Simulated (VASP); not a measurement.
Here is a VASP 6.6.1 calculation.

Contents of INCAR:

```
PREC     = Accurate       # precision mode
ENCUT    = 500            # plane-wave cutoff, eV
EDIFF    = 1E-6           # SCF threshold, eV
ISMEAR   = 0              # smearing method
SIGMA    = 0.05           # smearing width, eV
LREAL    = False          # projectors in reciprocal space
LASPH    = True           # aspherical terms in the spheres
NELM     = 120            # most SCF steps
ALGO     = Normal         # electronic algorithm
ISIF     = 2              # what is computed and relaxed
LWAVE    = False          # write WAVECAR
LCHARG   = False          # write CHGCAR
GGA      = PS             # functional
NBANDS   = 19             # bands
GGA_COMPAT= False
```

The input KPOINTS:

```
Automatic mesh
0
Gamma
  6 6 6
```

The input POSCAR:

```
RaCl2
1.0
    0.0000000000      3.7063477918      3.7063477918
    3.7063477918      0.0000000000      3.7063477918
    3.7063477918      3.7063477918      0.0000000000
Ra Cl
1 2
Direct
    0.0000000000      0.0000000000      0.0000000000
    0.2500000000      0.2500000000      0.2500000000
    0.7500000000      0.7500000000      0.7500000000
```

Potentials or basis: VASP PAW PBE potentials, release 64 (Ra_sv, Cl).

Launch:

```console
$ cat potpaw_PBE.64/Ra_sv/POTCAR potpaw_PBE.64/Cl/POTCAR > POTCAR
$ mpirun -np 1 vasp_std > vasp.out
```

Estimate the pressure.

0.0 GPa.

What does it give for the band gap on the k mesh?

5.18 eV (least direct gap 5.24 eV).

Caveat: the PAW data sets were made with another functional, which shifts forces and pressure a little; spin-orbit coupling is left out, which moves the levels of the heavy elements. A k mesh can miss the band edges.

Run time: the PBEsol single point behind this (3 atoms in its input) took 81 s of wall time on one MPI rank of Intel Xeon 8259CL. The host was shared with other jobs.
